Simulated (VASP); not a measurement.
A run of VASP 6.6.1:

INCAR

```
ALGO = Normal
EDIFF = 1E-7
EDIFFG = -0.03
ENCUT = 520
GGA = PE
GGA_COMPAT = F
IBRION = 2
ISIF = 2
ISMEAR = 0
LASPH = T
LCHARG = F
LREAL = Auto
LWAVE = F
NELECT = 290.0
NELM = 120
NELMIN = 4
NSW = 100
PREC = Accurate
SIGMA = 0.01
```

KPOINTS

```
Automatic mesh
0
Gamma
  1 1 1
  0.25 0.25 0.25
```

Contents of POSCAR:

```
Ga16HN16
1.0
    6.4372426900      0.0000000000      0.0000000000
   -3.2186213500      5.5748157000      0.0000000000
    0.0000000000      0.0000000000     10.4870679900
Ga N H
16 16 1
Direct
    0.3333333300      0.1666666700      0.2495684300
    0.1666666700      0.3333333300      0.4995684300
    0.3333333300      0.1666666700      0.7495684300
    0.1666666700      0.3333333300      0.9995684300
    0.3333333300      0.6666666700      0.2495684300
    0.1666666700      0.8333333300      0.4995684300
    0.3333333300      0.6666666700      0.7495684300
    0.1666666700      0.8333333300      0.9995684300
    0.8333333300      0.1666666700      0.2495684300
    0.6666666700      0.3333333300      0.4995684300
    0.8333333300      0.1666666700      0.7495684300
    0.6666666700      0.3333333300      0.9995684300
    0.8333333300      0.6666666700      0.2495684300
    0.6666666700      0.8333333300      0.4995684300
    0.8333333300      0.6666666700      0.7495684300
    0.6666666700      0.8333333300      0.9995684300
    0.3333333300      0.1666666700      0.4379315700
    0.1666666700      0.3333333300      0.1879315700
    0.3333333300      0.1666666700      0.9379315700
    0.1666666700      0.3333333300      0.6879315700
    0.3333333300      0.6666666700      0.4379315700
    0.1666666700      0.8333333300      0.1879315700
    0.3333333300      0.6666666700      0.9379315700
    0.1666666700      0.8333333300      0.6879315700
    0.8333333300      0.1666666700      0.4379315700
    0.6666666700      0.3333333300      0.1879315700
    0.8333333300      0.1666666700      0.9379315700
    0.6666666700      0.3333333300      0.6879315700
    0.8333333300      0.6666666700      0.4379315700
    0.6666666700      0.8333333300      0.1879315700
    0.8333333300      0.6666666700      0.9379315700
    0.6666666700      0.8333333300      0.6879315700
    0.0000000000      0.0000000000      0.0937500000
```

Potentials or basis: VASP PAW PBE potentials, release 64 (Ga_d, N, H).

The run is started by

```console
$ cat potpaw_PBE.64/Ga_d/POTCAR potpaw_PBE.64/N/POTCAR potpaw_PBE.64/H/POTCAR > POTCAR
$ mpirun -np 1 vasp_std > vasp.out
```

Hardware: 1 thread of Intel Xeon 8259CL, on a shared host.

Task: How long does it take, and how much memory?

Result: Wall time 58 min on 1 thread of Intel Xeon 8259CL, on a shared host, peak memory 0.53 GiB. Counts: scf iterations 176, k points 1, ion steps 14.
